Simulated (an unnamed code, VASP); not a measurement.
One calculation of Ta3AsAu2O13, two programs

The input INCAR:

```
SYSTEM = Ta3AsAu2O13
  PREC = Accurate
  ENCUT = 520
  EDIFF = 1E-6
  ISMEAR = -1
  SIGMA = 0.05
  LREAL = Auto
  LASPH = .TRUE.
  NELM = 80
  ALGO = Normal
  ISIF = 2
  LWAVE = .FALSE.
  LCHARG = .FALSE.
  GGA = PE
  NBANDS = 84
```

Contents of KPOINTS:

```
regular mesh
0
G
  4 4 2
  0 0 0
```

Contents of POSCAR:

```
Ta3AsAu2O13
1.0
    5.4154480250      0.0000000000      0.0000000000
   -2.7077240125      4.6899203875      0.0000000000
    0.0000000000      0.0000000000      9.5147293381
Ta As Au O
3 1 2 13
Direct
    0.0000000000      0.0000000000      0.1940800000
    0.0000000000      0.0000000000      0.8059200000
    0.6666700000      0.3333300000      0.0000000000
    0.0000000000      0.0000000000      0.5000000000
    0.3333300000      0.6666700000      0.2742800000
    0.3333300000      0.6666700000      0.7257200000
    0.0000000000      0.0000000000      0.0000000000
    0.2394700000      0.9712900000      0.3640200000
    0.0287100000      0.2681800000      0.3640200000
    0.7318200000      0.7605300000      0.3640200000
    0.2394700000      0.9712900000      0.6359800000
    0.0287100000      0.2681800000      0.6359800000
    0.7318200000      0.7605300000      0.6359800000
    0.3845200000      0.3342500000      0.8584400000
    0.6657500000      0.0502600000      0.8584400000
    0.9497400000      0.6154800000      0.8584400000
    0.3845200000      0.3342500000      0.1415600000
    0.6657500000      0.0502600000      0.1415600000
    0.9497400000      0.6154800000      0.1415600000
```

The input input.yaml:

```yaml
crystal:
  lattice:
    - [5.415448025, 0.0, 0.0]
    - [-2.7077240125, 4.6899203875, 0.0]
    - [0.0, 0.0, 9.5147293381]
  atoms:
    - { symbol: Ta, position: [0.0, 0.0, 0.19408] }
    - { symbol: Ta, position: [0.0, 0.0, 0.80592] }
    - { symbol: Ta, position: [0.66667, 0.33333, 0.0] }
    - { symbol: As, position: [0.0, 0.0, 0.5] }
    - { symbol: Au, position: [0.33333, 0.66667, 0.27428] }
    - { symbol: Au, position: [0.33333, 0.66667, 0.72572] }
    - { symbol: O, position: [0.0, 0.0, 0.0] }
    - { symbol: O, position: [0.23947, 0.97129, 0.36402] }
    - { symbol: O, position: [0.02871, 0.26818, 0.36402] }
    - { symbol: O, position: [0.73182, 0.76053, 0.36402] }
    - { symbol: O, position: [0.23947, 0.97129, 0.63598] }
    - { symbol: O, position: [0.02871, 0.26818, 0.63598] }
    - { symbol: O, position: [0.73182, 0.76053, 0.63598] }
    - { symbol: O, position: [0.38452, 0.33425, 0.85844] }
    - { symbol: O, position: [0.66575, 0.05026, 0.85844] }
    - { symbol: O, position: [0.94974, 0.61548, 0.85844] }
    - { symbol: O, position: [0.38452, 0.33425, 0.14156] }
    - { symbol: O, position: [0.66575, 0.05026, 0.14156] }
    - { symbol: O, position: [0.94974, 0.61548, 0.14156] }
kpoints:
  mp_grid: { grid: [4, 4, 2] }
scf:
  occupations: { method: fermi_dirac, width: 0.05 }
hamiltonian:
  xc: pbe
  pseudopotentials: { kind: all_electron, lapw: { basis_error: 0.003 } }
output:
  forces: true
  stress: true
  eigenvalues: true
```

Change from the starting cell: volume scaled by 0.98.

Alike in both runs: task single point; functional PBE; k mesh 4 × 4 × 2; occupations fermi-dirac, width 0.05 eV; no spin polarisation.

|  | VASP | unnamed code |
| --- | --- | --- |
| version | VASP 6.6.1 | unnamed code |
| potentials or method | VASP PAW PBE potentials, release 64 (Ta_pv, As, Au, O), cutoff 520 eV | all-electron LAPW, scalar-relativistic |

|  | VASP | unnamed code | unnamed code less VASP |
| --- | --- | --- | --- |
| gap on the k mesh at the Fermi level (eV) | none | none | - |
| pressure (GPa) | 4.4 | 3.9 | -0.54 |
| traceless stress, the component that is largest in VASP (GPa) | 1.08 | 0.71 | -0.364 |
| rms of the force components (eV/Å) | 0.174 | 0.148 | -0.0268 |

Atom by atom the forces differ by 0.032 eV/Å (rms over components). A gap of «none» marks a metal or a gap that the smearing closes. The unnamed code ran all-electron here, and VASP with PAW potentials.

Neither program's run includes spin-orbit coupling. Noted on the unnamed code's run: the k mesh is thin for a metal, which can move the energy by tens of meV per atom.

Time and hardware:

|  | VASP | unnamed code |
| --- | --- | --- |
| wall time | not given | 117 s |
| run on | 1 core | 8 threads |
| processor | Intel Xeon 6975P-C (Granite Rapids) | Intel Xeon Platinum 8375C (Ice Lake) |
| launch command | `mpirun -np 1 vasp_std > vasp.out` | `dft run input.yaml --threads 8 --pin off --max-ram 30720MiB --backend cpu --events-out ev --progress --plain --runs-dir out` |

Each run was timed once on a shared host, so it is rough. A time includes anything else that the run computed. The unnamed code was a development build.
